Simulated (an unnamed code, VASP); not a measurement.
Co in VASP and in the unnamed code

Contents of INCAR:

```
PREC     = Accurate       # precision mode
ENCUT    = 600            # plane-wave cutoff, eV
EDIFF    = 1E-6           # SCF threshold, eV
ISMEAR   = -1             # smearing method
SIGMA    = 0.1            # smearing width, eV
LREAL    = False          # projectors in reciprocal space
LASPH    = True           # aspherical terms in the spheres
NELM     = 120            # most SCF steps
ALGO     = Normal         # electronic algorithm
ISIF     = 2              # what is computed and relaxed
LWAVE    = False          # write WAVECAR
LCHARG   = False          # write CHGCAR
NBANDS   = 24             # bands
GGA_COMPAT= False
```

Contents of KPOINTS:

```
regular mesh
0
Gamma
  13 13 13
```

Contents of POSCAR:

```
Co
1.0
    0.0000000000      2.3969338415      2.3969338415
    2.3969338415      0.0000000000      2.3969338415
    2.3969338415      2.3969338415      0.0000000000
Co
2
Direct
    0.1250000000      0.1250000000      0.1250000000
    0.8750000000      0.8750000000      0.8750000000
```

Input for the unnamed code:

```yaml
crystal:
  lattice:
    - [0.0, 2.3969338415, 2.3969338415]
    - [2.3969338415, 0.0, 2.3969338415]
    - [2.3969338415, 2.3969338415, 0.0]
  atoms:
    - { symbol: Co, position: [0.125, 0.125, 0.125] }
    - { symbol: Co, position: [0.875, 0.875, 0.875] }
hamiltonian:
  xc: lda
  pseudopotentials:
    kind: paw
    paw:
      Co: "pseudopotentials/Co.paw"
basis:
  ecutwfc: 420
  fft_grid_basis: typed
kpoints:
  mp_grid: { grid: [13, 13, 13], shift: [0, 0, 0] }
magnetization:
  spin_polarized: false
scf:
  occupations: { method: fermi_dirac, width: 0.1 }
  lower_state_search: "off"
output:
  stress: true
```

Alike in both runs: task single point; functional LDA; k mesh 13 × 13 × 13; occupations fermi-dirac, width 0.1 eV; no spin polarisation.

|  | VASP | unnamed code |
| --- | --- | --- |
| version | VASP 6.6.1 | unnamed code |
| potentials or method | VASP PAW LDA potentials, release 64 (Co_sv), cutoff 600 eV | plane waves (420 eV) with PAW, scalar-relativistic |
| valence electrons in the cell | 34 | 34 |

|  | VASP | unnamed code | unnamed code less VASP |
| --- | --- | --- | --- |
| pressure (GPa) | -2.8 | 0.0 | +2.74 |

LDA's correlation is that of Perdew and Zunger in VASP and of Perdew and Wang (1992) in the unnamed code.

How long it took:

- unnamed code: 1.1 s of wall time on 2 threads of an Arm Neoverse V2, started by `dft run input.yaml --threads 2 --pin off --max-ram 5120MiB --backend cpu --events-out ev --progress --plain --runs-dir out`.

Each run was timed once on a host shared with other jobs, which can slow it. A time includes anything else that the run computed. The unnamed code was a development build.
